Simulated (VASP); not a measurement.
Write the native input for VASP 6.6.1 that does the following.

```yaml
Task: single point
Functional: PBEsol
Potentials_or_basis: VASP PAW PBE potentials, release 64 (O, Li_sv)
Cutoff: 750 eV
k_mesh: 10 × 10 × 10
Occupations: fermi-dirac, width 0.05 eV
Spin: no spin polarisation
Dipole_correction: no
Further_INCAR_settings: ALGO = Normal; EDIFF = 1e-06; NBANDS = 13
```

The structure of Li2O lies in POSCAR:

```
Li2O
1.0
    0.0000000000      2.3724905637      2.3724905637
    2.3724905637      0.0000000000      2.3724905637
    2.3724905637      2.3724905637      0.0000000000
O Li
1 2
Direct
    0.0000000000      0.0000000000      0.0000000000
    0.2500000000      0.2500000000      0.2500000000
    0.7500000000      0.7500000000      0.7500000000
```

These files were run (other wordings do the same):

INCAR

```
SYSTEM = Li2O
PREC = Accurate
ENCUT = 750
EDIFF = 1E-6
ISMEAR = -1
SIGMA = 0.05
LREAL = .False.
LASPH = .True.
NELM = 120
ALGO = Normal
ISIF = 2
LWAVE = .False.
LCHARG = .False.
GGA = PS
NBANDS = 13
GGA_COMPAT = .False.
```

KPOINTS

```
Automatic mesh
0
Gamma
  10 10 10
  0 0 0
```

Potentials or basis: VASP PAW PBE potentials, release 64 (O, Li_sv).

Command:

```sh
$ cat potpaw_PBE.64/O/POTCAR potpaw_PBE.64/Li_sv/POTCAR > POTCAR
$ mpirun -np 1 vasp_std > vasp.out
```

Results of the run:

```yaml
Pressure: -7.2 GPa
Band_gap_on_the_k_mesh: 4.59 eV
```

Caveat: the cell stands under tension; the PAW data sets were made with another functional, which shifts forces and pressure a little.

It took 28 s on 1 thread of Intel(R) Xeon(R) Platinum 8488C (Sapphire Rapids), on a shared host, peak memory 0.17 GiB.
